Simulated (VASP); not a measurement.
Wanted: the native input for a VASP 6.6.1 run.

```
Task                   : single point
Functional             : PBE
Potentials or basis    : VASP PAW PBE potentials, release 64 (Ni)
Cutoff                 : 600 eV
k mesh                 : 21 × 21 × 21
Occupations            : fermi-dirac, width 0.05 eV
Spin                   : no spin polarisation
Dipole correction      : no
Further INCAR settings : ALGO = Normal; EDIFF = 1e-06; NBANDS = 11
```

The structure of Ni lies in POSCAR:

```
Ni
1.0
    0.0000000000      1.5442432965      1.5442432965
    1.5442432965      0.0000000000      1.5442432965
    1.5442432965      1.5442432965      0.0000000000
Ni
1
Direct
    0.0000000000      0.0000000000      0.0000000000
```

These files were run (other wordings do the same):

INCAR

```
  ALGO = Normal
  EDIFF = 1E-6
  ENCUT = 600
  GGA = PE
  GGA_COMPAT = False
  ISIF = 2
  ISMEAR = -1
  LASPH = True
  LCHARG = False
  LREAL = False
  LWAVE = False
  NBANDS = 11
  NELM = 120
  PREC = Accurate
  SIGMA = 0.05
```

KPOINTS

```
k-points
0
Gamma
  21 21 21
```

Potentials or basis: VASP PAW PBE potentials, release 64 (Ni).

Run with:

```console
$ cat potpaw_PBE.64/Ni/POTCAR > POTCAR
$ mpirun -np 1 vasp_std > vasp.out
```

It gave:

The pressure is 196.0 GPa. The band gap on the k mesh is zero (bands 5 and 6 overlap by 1.75 eV).

Caveat: the cell stands under pressure; the run has no spin polarisation.

Run time: 27 s on 1 thread of AMD EPYC 7R43 64-Core Processor (Zen 3) (shared host), peak memory 0.11 GiB.
